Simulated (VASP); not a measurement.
IrO2: single point with r2SCAN

IrO2:

```
Ir O
1.0
     4.50510    0.00000    0.00000
     0.00000    4.50510    0.00000
     0.00000    0.00000    3.15860
Ir O
2 4
Direct
  0.00000 0.00000 0.00000
  0.50000 0.50000 0.50000
  0.30770 0.30770 0.00000
  0.19230 0.80770 0.50000
  0.69230 0.69230 0.00000
  0.80770 0.19230 0.50000
```

```
Program             : VASP 6.6.1
Task                : single point
Functional          : r2SCAN
Potentials or basis : VASP PAW PBE potentials, release 64 (Ir, O)
Cutoff              : 660 eV
k mesh              : 5 × 5 × 6
Occupations         : fermi-dirac, width 0.03 eV
Spin                : no spin polarisation
```

```json
{"Pressure": "2.1 GPa", "Largest force": "0.086 eV/Å", "Band gap on the k mesh": "zero (bands 21 and 22 overlap by 0.71 eV)"}
```

Forces in eV/Å, atoms in the order of the input:
```
Ir   0.000  0.000  0.000
Ir   0.000  0.000  0.000
O    0.060  0.060  0.000
O   -0.060  0.060  0.000
O   -0.060 -0.060  0.000
O    0.060 -0.060  0.000
```

Stress tensor (GPa, compression positive):
```
1.48 0.00 0.00
0.00 1.48 0.00
0.00 0.00 3.37
```

Levels at points of the mesh, in eV from the Fermi level:
```
           k point  band 17  band 18  band 19  band 20  band 21  band 22  band 23  band 24  band 25  band 26
(0.00, 0.00, 0.00)    -2.50    -2.50    -2.45    -2.42    -2.31     0.98     1.24     4.49     4.49     4.74
(0.00, 0.00, 0.50)    -2.03    -2.03    -0.74    -0.74     0.22     0.22     2.62     2.62     3.09     3.09
```

Run time: 5.9 min on 1 thread of Oxide Virtual Turin-like Processor (shared host), peak memory 0.2 GiB.

Caveat: the PAW data sets were made with another functional, which shifts forces and pressure a little; spin-orbit coupling is left out, which moves the levels of the heavy elements.
